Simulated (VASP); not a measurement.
Here is a VASP 6.6.1 calculation.

File INCAR:

```
SYSTEM = YHg
ALGO = Fast
EDIFF = 1E-7
ENCUT = 520
ISIF = 2
ISMEAR = 0
LASPH = .True.
LCHARG = .False.
LREAL = .False.
LWAVE = .False.
NBANDS = 18
NELM = 100
PREC = Accurate
SIGMA = 0.15
```

The input KPOINTS:

```
k-points
0
Gamma
  14 14 14
  0 0 0
```

The input POSCAR:

```
YHg
1.0
    3.6820000000      0.0000000000      0.0000000000
    0.0000000000      3.6820000000      0.0000000000
    0.0000000000      0.0000000000      3.6820000000
Y Hg
1 1
Direct
    0.5000000000      0.5000000000      0.4728408474
    0.0000000000      0.0000000000      0.0000000000
```

Potentials or basis: VASP PAW LDA potentials, release 64 (Y_sv, Hg).

The run is started by

```sh
$ cat potpaw_LDA.64/Y_sv/POTCAR potpaw_LDA.64/Hg/POTCAR > POTCAR
$ mpirun -np 1 vasp_std > vasp.out
```

Q: Predict the pressure.

A: -3.1 GPa.

Q: Estimate the largest force.

A: 0.193 eV/Å.

Q: Predict the band gap on the k mesh.

A: Zero (an odd number of electrons rules out a gap without spin polarisation).

Stress tensor (GPa, compression positive):
```
-3.04  0.00  0.00
 0.00 -3.04  0.00
 0.00  0.00 -3.13
```

Caveat: the cell differs from its parent crystal (all Y atoms moved -0.100 Å, as atom 1 along Cartesian [0 0 1]); the cell stands under tension; spin-orbit coupling is left out, which moves the levels of the heavy elements.

The LDA single point behind this (2 atoms in its input) took 2.3 min on one MPI rank of Intel Xeon 6975P-C (Granite Rapids). The host was shared with other jobs, which can slow a run.
